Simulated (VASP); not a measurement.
# Cr (P6/mmm) in VASP: notebook

Cr is run at these levels: PBE; tasks: single point.

Everything below comes from runs of VASP 6.6.1. Logs are shortened: lines on timing, memory, paths and dates and some standing lists are left out, and cuts for length are marked.

## (1) The cell of the first run

The structure is hexagonal, space group P6/mmm (No. 191). Conventional cell: a = 4.177 Å, b = 4.177 Å, c = 2.256 Å, α = 90.00°, β = 90.00°, γ = 120.00°. Within 3.0 Å of Cr (site symmetry 6/mmm) lie 14 Cr at 2.26 to 2.66 Å. Cr (site symmetry -6m2) has 11 Cr at 2.26 to 2.66 Å within 3.0 Å.

This isn't the form of Cr at room conditions, which is bcc.

## (2) Single point, PBE, collinear spin, ferromagnetic start (11.36 Å³/atom)

Contents of INCAR:

```
SYSTEM = Cr
ALGO = Normal ; EDIFF = 1E-7
ENCUT = 520 ; GGA = PE
ISIF = 2 ; ISMEAR = -1
ISPIN = 2 ; LASPH = .True.
LCHARG = .True. ; LELF = .True.
LMAXMIX = 4 ; LORBIT = 11
LREAL = .False. ; LVHAR = .True.
LWAVE = .False. ; MAGMOM = 1.5 1.5 1.5
NBANDS = 29 ; NELM = 150
PREC = Accurate ; SIGMA = 0.05
```

Contents of KPOINTS:

```
k-points
0
Gamma
  10 10 15
  0 0 0
```

Contents of POSCAR:

```
Cr
1.0
    4.1773488537      0.0000000000      0.0000000000
   -2.0886744268      3.6176902278      0.0000000000
    0.0000000000      0.0000000000      2.2555548160
Cr
3
Direct
    1.0000000000      1.0000000000      0.0000000000
    0.3333333333      0.6666666667      0.5000000000
    0.6666666667      0.3333333333      0.5000000000
```

Potentials or basis: VASP PAW PBE potentials, release 64 (Cr_pv).

Launch:

```
$ cat potpaw_PBE.64/Cr_pv/POTCAR > POTCAR
$ mpirun -np 1 vasp_std > vasp.out
```

OUTCAR:

```text
SYSTEM = Cr
   EDIFF = 1E-7
   ENCUT = 520
   GGA = PE
   ISIF = 2
   ISMEAR = -1
   ISPIN = 2
   LASPH = .True.
   LORBIT = 11
   LREAL = .False.
   NELM = 150
   PREC = Accurate

 ion  position               nearest neighbor table
   1  0.000  0.000  0.000-   2 2.66   3 2.66   2 2.66   3 2.66   2 2.66   2 2.66   3 2.66   3 2.66
                             3 2.66   3 2.66   2 2.66   2 2.66
   2  0.333  0.667  0.500-   3 2.41   3 2.41   3 2.41   1 2.66   1 2.66   1 2.66   1 2.66   1 2.66
                             1 2.66
   3  0.667  0.333  0.500-   2 2.41   2 2.41   2 2.41   1 2.66   1 2.66   1 2.66   1 2.66   1 2.66
                             1 2.66

  LATTYP: Found a hexagonal cell.
 ALAT       =     4.1773488537
 C/A-ratio  =     0.5399488755

  Lattice vectors:

 A1 = (   4.1773488537,   0.0000000000,   0.0000000000)
 A2 = (  -2.0886744268,   3.6176902278,   0.0000000000)
 A3 = (   0.0000000000,   0.0000000000,   2.2555548160)

Analysis of symmetry for initial positions (statically):
=====================================================================
 Subroutine PRICEL returns:
 Original cell was already a primitive cell.

 Routine SETGRP: Setting up the symmetry group for a
 hexagonal supercell.

 Subroutine GETGRP returns: Found 24 space group operations
 (whereof 24 operations were pure point group operations)
 out of a pool of 24 trial point group operations.

The static configuration has the point symmetry D_6h.

Analysis of symmetry for dynamics (positions and initial velocities):
=====================================================================
 Subroutine PRICEL returns:
 Original cell was already a primitive cell.

 Routine SETGRP: Setting up the symmetry group for a
 hexagonal supercell.

 Subroutine GETGRP returns: Found 24 space group operations
 (whereof 24 operations were pure point group operations)
 out of a pool of 24 trial point group operations.

The dynamic configuration has the point symmetry D_6h.

Analysis of structural, dynamic, and magnetic symmetry:
=====================================================================
 Subroutine PRICEL returns:
 Original cell was already a primitive cell.

 Routine SETGRP: Setting up the symmetry group for a
 hexagonal supercell.

 Subroutine GETGRP returns: Found 24 space group operations
 (whereof 24 operations were pure point group operations)
 out of a pool of 24 trial point group operations.

The overall configuration has the point symmetry D_6h.

 Subroutine INISYM returns: Found 24 space group operations
 (whereof 24 operations are pure point group operations),
 and found     1 'primitive' translations

----------------------------------------------------------------------------------------

                                     Primitive cell

  volume of cell :      34.0867

  direct lattice vectors                    reciprocal lattice vectors
     4.177348854  0.000000000  0.000000000     0.239386279  0.138209733  0.000000000
    -2.088674427  3.617690228  0.000000000     0.000000000  0.276419466  0.000000000
     0.000000000  0.000000000  2.255554816     0.000000000  0.000000000  0.443349899

  length of vectors
     4.177348854  4.177348854  2.255554816     0.276419466  0.276419466  0.443349899

  position of ions in fractional coordinates (direct lattice)
     0.000000000  0.000000000  0.000000000
     0.333333333  0.666666667  0.500000000
     0.666666667  0.333333333  0.500000000

  ion indices of the primitive-cell ions
   primitive index   ion index
                 1           1
                 2           2
                 3           3

----------------------------------------------------------------------------------------

 KPOINTS: k-points

Automatic generation of k-mesh.
 Grid dimensions read from file:
 generate k-points for:   10   10   15

 Generating k-lattice:

  Cartesian coordinates                     Fractional coordinates (reciprocal lattice)
     0.023938628  0.013820973  0.000000000     0.100000000  0.000000000  0.000000000
     0.000000000  0.027641947  0.000000000     0.000000000  0.100000000  0.000000000
     0.000000000  0.000000000  0.029556660     0.000000000  0.000000000  0.066666667

  Length of vectors
     0.027641947  0.027641947  0.029556660

  Shift w.r.t. Gamma in fractional coordinates (k-lattice)
     0.000000000  0.000000000  0.000000000

 Subroutine IBZKPT returns following result:
 ===========================================

 Found    112 irreducible k-points:

 Following reciprocal coordinates:
            Coordinates               Weight
  0.000000  0.000000  0.000000      1.000000
  0.100000  0.000000  0.000000      6.000000
  0.200000  0.000000  0.000000      6.000000
  0.300000 -0.000000  0.000000      6.000000
  0.400000 -0.000000  0.000000      6.000000
  0.500000  0.000000  0.000000      3.000000
[... 16 lines left out ...]
  0.300000  0.100000  0.066667     24.000000
  0.400000  0.100000  0.066667     24.000000
 [... further k-points ...]
   k-points           NKPTS =    112   k-points in BZ     NKDIM =    112   number of bands    NBANDS=     29
   number of dos      NEDOS =    301   number of ions     NIONS =      3
   total plane-waves  NPLWV =  18432
   dimension x,y,z NGX =    32 NGY =   32 NGZ =   18
   dimension x,y,z NGXF=    64 NGYF=   64 NGZF=   36
   ions per type =               3
   NGX,Y,Z   is equivalent  to a cutoff of  12.74, 12.74, 13.27 a.u.
   NGXF,Y,Z  is equivalent  to a cutoff of  25.47, 25.47, 26.53 a.u.
 SYSTEM =  Cr
   PREC   = accura    normal or accurate (medium, high low for compatibility)
   ISTART =      0    job   : 0-new  1-cont  2-samecut
   ICHARG =      2    charge: 1-file 2-atom 10-const
   ISPIN  =      2    spin polarized calculation?
   LNONCOLLINEAR =      F non collinear calculations
   LSORBIT =      F    spin-orbit coupling
   LASPH  =      T    aspherical Exc in radial PAW
   ENCUT  =  520.0 eV  38.22 Ry    6.18 a.u.   7.77  7.77  4.19*2*pi/ulx,y,z
   NELM   =    150;   NELMIN=  2; NELMDL= -5     # of ELM steps
   EDIFF  = 0.1E-06   stopping-criterion for ELM
   LREAL  =      F    real-space projection
   EDIFFG = 0.1E-05   stopping-criterion for IOM
   NSW    =      0    number of steps for IOM
   IBRION =     -1    ionic relax: 0-MD 1-quasi-New 2-CG
   NFREE  =      0    steps in history (QN), initial steepest desc. (CG)
   ISIF   =      2    stress and relaxation
   ISYM   =      2    0-nonsym 1-usesym 2-fastsym
   POTIM  = 0.5000    time-step for ionic-motion
   TEBEG  =    0.0;   TEEND  =   0.0 temperature during run
   PSTRESS=    0.0 pullay stress
   NELECT =      36.0000    total number of electrons
   NUPDOWN=      -1.0000    fix difference up-down
   EMIN   =  10.00;   EMAX   =-10.00  energy-range for DOS
   EFERMI =   0.00;   METHOD = LEGACY
   ISMEAR =    -1;   SIGMA  =   0.05  broadening in eV -4-tet -1-fermi 0-gaus
   EFERMI_NEDOS =   21; number of points for ismear=-14 and -15
   IALGO  =     38    algorithm
   IMIX   =      4    mixing-type and parameters
     AMIX     =   0.40;   BMIX     =  1.00
     AMIX_MAG =   1.60;   BMIX_MAG =  1.00
  volume/ion in A,a.u.               =      11.36        76.68
  Fermi-wavevector in a.u.,A,eV,Ry     =   1.667172  3.150499 37.816898  2.779464
  Thomas-Fermi vector in A             =   2.753240
   LORBIT       =     11    0 simple, 1 ext, 2 COOP (PROOUT), +10 PAW based schemes
   GGA     = PE    functional components
   LHFCALC =     F    Hartree Fock is set to
   AEXX    =    0.0000 exact exchange contribution
   IVDW    =     0    specifies the selected vdW correction
   LEPSILON=     F    determine dielectric tensor
   LRPA    =     F    only Hartree local field effects (RPA)
 spin polarized calculation
  energy-cutoff  :      520.00
  volume of cell :       34.09
 maximum number of plane-waves:       956
 NGX is ok and might be reduce to    32

 number of electron      35.9999999 magnetization       0.0005303

 number of electron      35.9999999 magnetization      -0.0011716

 Free energy of the ion-electron system (eV)
  ---------------------------------------------------
  ext. energy  EPLUGINS =         0.00000000
  ---------------------------------------------------
  free energy    TOTEN  =       -27.49218385 eV

  energy without entropy =      -27.44673799  energy(sigma->0) =      -27.46946092

 E-fermi :  11.1385     XC(G=0): -13.7359

 val. band max:       11.1355885207   @ k =   0.4000   0.2000   0.2667
 cond. band min:      11.1396738446   @ k =   0.2000   0.0000   0.0667
 fundamental gap:      0.0040853239
 Fermi energy:        11.1384848681

 spin component 1

 k-point     1 :       0.0000    0.0000    0.0000
  band No.  band energies     occupation
      1     -32.0201      1.00000
      2     -32.0201      1.00000
      3     -31.9889      1.00000
      4     -31.9889      1.00000
      5     -31.3882      1.00000
      6     -31.3882      1.00000
[... 21 lines left out ...]
     28      18.6364      0.00000
     29      19.0706      0.00000

 k-point     2 :       0.1000    0.0000    0.0000
  band No.  band energies     occupation
      1     -32.0882      1.00000
      2     -32.0750      1.00000
      3     -31.9162      1.00000
      4     -31.9081      1.00000
      5     -31.4149      1.00000
      6     -31.3924      1.00000
[... 21 lines left out ...]
     28      18.4327      0.00000
     29      18.6352      0.00000

 k-point     3 :       0.2000    0.0000    0.0000
  band No.  band energies     occupation
      1     -32.1590      1.00000
      2     -32.1031      1.00000
      3     -31.8322      1.00000
      4     -31.8099      1.00000
      5     -31.4875      1.00000
      6     -31.4047      1.00000
[... 638 lines left out ...]
      5     -31.5935      1.00000
      6     -31.4257      1.00000
[... 21 lines left out ...]
     28      18.4449      0.00000
     29      18.6339      0.00000

 k-point    24 :       0.4000    0.1000    0.0667
  band No.  band energies     occupation
      1     -32.2263      1.00000
      2     -31.9831      1.00000
      3     -31.8723      1.00000
      4     -31.6636      1.00000
      5     -31.5790      1.00000
      6     -31.4380      1.00000
[... 21 lines left out ...]
     28      18.4408      0.00000
     29      18.6378      0.00000

 [... further k-points ...]

 spin component 2

 k-point     1 :       0.0000    0.0000    0.0000
  band No.  band energies     occupation
      1     -32.0203      1.00000
      2     -32.0203      1.00000
      3     -31.9896      1.00000
      4     -31.9896      1.00000
      5     -31.3886      1.00000
      6     -31.3886      1.00000
[... 21 lines left out ...]
     28      19.0701      0.00000
     29      19.0702      0.00000

 k-point     2 :       0.1000    0.0000    0.0000
  band No.  band energies     occupation
      1     -32.0886      1.00000
      2     -32.0755      1.00000
      3     -31.9168      1.00000
      4     -31.9087      1.00000
      5     -31.4153      1.00000
      6     -31.3928      1.00000
[... 21 lines left out ...]
     28      18.4351      0.00000
     29      18.6319      0.00000

 k-point     3 :       0.2000    0.0000    0.0000
  band No.  band energies     occupation
      1     -32.1594      1.00000
      2     -32.1036      1.00000
      3     -31.8328      1.00000
      4     -31.8105      1.00000
      5     -31.4879      1.00000
      6     -31.4050      1.00000
[... 638 lines left out ...]
      5     -31.5938      1.00000
      6     -31.4260      1.00000
[... 21 lines left out ...]
     28      18.4320      0.00000
     29      18.6349      0.00000

 k-point    24 :       0.4000    0.1000    0.0667
  band No.  band energies     occupation
      1     -32.2267      1.00000
      2     -31.9837      1.00000
      3     -31.8728      1.00000
      4     -31.6642      1.00000
      5     -31.5794      1.00000
      6     -31.4383      1.00000
[... 21 lines left out ...]
     28      18.4505      0.00000
     29      18.6368      0.00000

 [... further k-points ...]

------------------------ aborting loop because EDIFF is reached ----------------------------------------

  FORCE on cell =-STRESS in cart. coord.  units (eV):
  Direction    XX          YY          ZZ          XY          YZ          ZX
  --------------------------------------------------------------------------------------
  -------------------------------------------------------------------------------------
  Total        2.0485077      2.0485077      2.5090204      0.0000000     -0.0000000      0.0000000
  in kB       96.2858957     96.2858957    117.9313484      0.0000000     -0.0000000      0.0000000
  external PRESSURE =     103.5010466 kB  Pullay stress =       0.0000000 kB

 VOLUME and BASIS-vectors are now :
 -----------------------------------------------------------------------------
  energy-cutoff  :      520.00
  volume of cell :       34.09
      direct lattice vectors                 reciprocal lattice vectors
     4.177348854  0.000000000  0.000000000     0.239386279  0.138209733  0.000000000
    -2.088674427  3.617690228  0.000000000     0.000000000  0.276419466  0.000000000
     0.000000000  0.000000000  2.255554816     0.000000000  0.000000000  0.443349899

 POSITION                                       TOTAL-FORCE (eV/Angst)
 -----------------------------------------------------------------------------------
      0.00000      0.00000      0.00000         0.000000      0.000000     -0.000000
     -0.00000      2.41179      1.12778         0.000000      0.000000      0.000000
      2.08867      1.20590      1.12778        -0.000000     -0.000000     -0.000000
 -----------------------------------------------------------------------------------
    total drift:                               -0.000000      0.000000      0.000000

  FREE ENERGIE OF THE ION-ELECTRON SYSTEM (eV)
  ---------------------------------------------------
  free  energy   TOTEN  =       -27.4921838519 eV

  energy  without entropy=      -27.4467379881  energy(sigma->0) =      -27.46946092

 total charge

# of ion       s       p       d       tot
------------------------------------------
    1        0.439   6.407   4.252  11.098
    2        0.450   6.386   4.331  11.167
    3        0.450   6.386   4.331  11.167
--------------------------------------------------
tot          1.340  19.179  12.913  33.432

 magnetization (x)

# of ion       s       p       d       tot
------------------------------------------
    1       -0.000  -0.000  -0.001  -0.001
    2        0.000  -0.000  -0.000  -0.000
    3        0.000  -0.000  -0.000  -0.000
--------------------------------------------------
tot         -0.000  -0.000  -0.001  -0.001
```

Wall time 3.3 min (1 thread of Intel Xeon 8481C, shared host); peak memory 0.27 GiB.

What came out:

| Item | Value |
| --- | --- |
| Free energy | -27.4922 eV |
| Pressure | 10.4 GPa |
| Band gap on the k mesh | zero (filled and empty bands overlap) |
| Net moment | 0.00 μB per cell |
| Valence electrons inside the program's atomic spheres | Cr 11.10, 11.17 (each value once) |

Caveat: the cell stands under pressure; the moments typed at the start vanished in this run.

## (3) Single point, PBE, collinear spin, ferromagnetic start (11.84 Å³/atom)

This run uses another cell than the first one, of 11.84 Å³/atom.

Contents of INCAR:

```
PREC     = Accurate       # precision mode
ENCUT    = 520            # plane-wave cutoff, eV
EDIFF    = 1E-7           # SCF threshold, eV
ISMEAR   = -1             # smearing method
SIGMA    = 0.05           # smearing width, eV
LREAL    = F              # projectors in reciprocal space
LASPH    = T              # aspherical terms in the spheres
NELM     = 150            # most SCF steps
ALGO     = Normal         # electronic algorithm
ISIF     = 2              # what is computed and relaxed
LWAVE    = F              # write WAVECAR
LCHARG   = F              # write CHGCAR
ISPIN    = 2              # spin polarisation
MAGMOM   = 1.5 1.5 1.5    # initial moments
LORBIT   = 11             # projections on sites
LMAXMIX  = 4              # l up to which the mixer works
GGA      = PE             # functional
NBANDS   = 29             # bands
```

Contents of KPOINTS:

```
Automatic mesh
0
Gamma
  10 10 15
```

Contents of POSCAR:

```
Cr
1.0
    4.2345799223      0.0000000000      0.0000000000
   -2.1172899612      3.6672537871      0.0000000000
    0.0000000000      0.0000000000      2.2864566671
Cr
3
Direct
    1.0000000000      1.0000000000      0.0000000000
    0.3333333333      0.6666666667      0.5000000000
    0.6666666667      0.3333333333      0.5000000000
```

Potentials or basis: VASP PAW PBE potentials, release 64 (Cr_pv).

Launch:

```
$ cat potpaw_PBE.64/Cr_pv/POTCAR > POTCAR
$ mpirun -np 1 vasp_std > vasp.out
```

It took 3.9 min on 1 thread of Intel Xeon 8481C, shared host; peak memory 0.27 GiB.

It converged, with:

```
Free energy                                           : -27.5363 eV
Pressure                                              : -0.2 GPa
Band gap on the k mesh                                : zero (filled and empty bands overlap)
Net moment                                            : 0.00 μB per cell
Valence electrons inside the program's atomic spheres : Cr 11.01, 11.08 (each value once)
```

Stress tensor (GPa, compression positive):
```
-0.59  0.00  0.00
 0.00 -0.59  0.00
 0.00  0.00  0.64
```

Levels at points of the mesh, in eV from the Fermi level:
Spin up:
| k point | band 14 | band 15 | band 16 | band 17 | band 18 | band 19 | band 20 | band 21 | band 22 | band 23 |
| --- | --- | --- | --- | --- | --- | --- | --- | --- | --- | --- |
| (0.00, 0.00, 0.00) | -2.13 | -2.06 | -2.06 | -1.82 | -0.32 | -0.32 | 1.33 | 1.33 | 1.39 | 1.39 |
| (0.50, 0.00, 0.00) | -2.41 | -1.96 | -1.79 | -1.62 | 0.42 | 0.77 | 1.34 | 1.46 | 1.52 | 1.76 |
Spin down:
| k point | band 16 | band 17 | band 18 | band 19 | band 20 | band 21 |
| --- | --- | --- | --- | --- | --- | --- |
| (0.00, 0.00, 0.00) | -2.06 | -1.82 | -0.32 | -0.32 | 1.33 | 1.33 |
| (0.50, 0.00, 0.00) | -1.79 | -1.62 | 0.42 | 0.77 | 1.34 | 1.46 |

Caveat: the moments typed at the start vanished in this run.

## (4) Single point, PBE (10.43 Å³/atom)

This run uses another cell than the first one, of 10.43 Å³/atom.

Contents of INCAR:

```
PREC = Accurate
ENCUT = 700
EDIFF = 1E-6
ISMEAR = -1
SIGMA = 0.1
LREAL = F
LASPH = T
NELM = 120
ALGO = Normal
ISIF = 2
LWAVE = F
LCHARG = F
GGA = PE
NBANDS = 28
GGA_COMPAT = F
```

KPOINTS is that of step 3.

Contents of POSCAR:

```
Cr
1.0
    4.0571007839      0.0000000000      0.0000000000
   -2.0285503919      3.5135523446      0.0000000000
    0.0000000000      0.0000000000      2.1948794123
Cr
3
Direct
    1.0000000000      0.0000000000      0.0000000000
    0.3333333333      0.6666666667      0.5000000000
    0.6666666667      0.3333333333      0.5000000000
```

Potentials or basis: VASP PAW PBE potentials, release 64 (Cr_sv).

Launch:

```
$ cat potpaw_PBE.64/Cr_sv/POTCAR > POTCAR
$ mpirun -np 1 vasp_std > vasp.out
```

Run time: 2 min. Hardware: 1 thread of Intel Xeon Platinum 8259CL at 2.50GHz (Skylake/Cascade Lake), shared host; peak memory 0.24 GiB.

It converged, with:

```
Free energy            : -27.4107 eV
Pressure               : 38.2 GPa
Band gap on the k mesh : zero (bands 21 and 22 overlap by 1.08 eV)
```

Stress tensor (GPa, compression positive):
```
37.17  0.00  0.00
 0.00 37.17  0.00
 0.00  0.00 40.34
```

Levels at points of the mesh, in eV from the Fermi level:
```
           k point  band 17  band 18  band 19  band 20  band 21  band 22  band 23  band 24  band 25  band 26
(0.00, 0.00, 0.00)    -2.44    -2.37    -2.37    -2.14    -0.43    -0.43     1.53     1.53     1.58     1.58
(0.50, 0.00, 0.00)    -2.84    -2.39    -2.09    -1.98     0.66     0.84     1.62     1.69     1.75     2.07
```

Caveat: the cell stands under pressure; the run has no spin polarisation. Spin polarisation is off, so any magnetic state and its effect on volume and gap are missing.
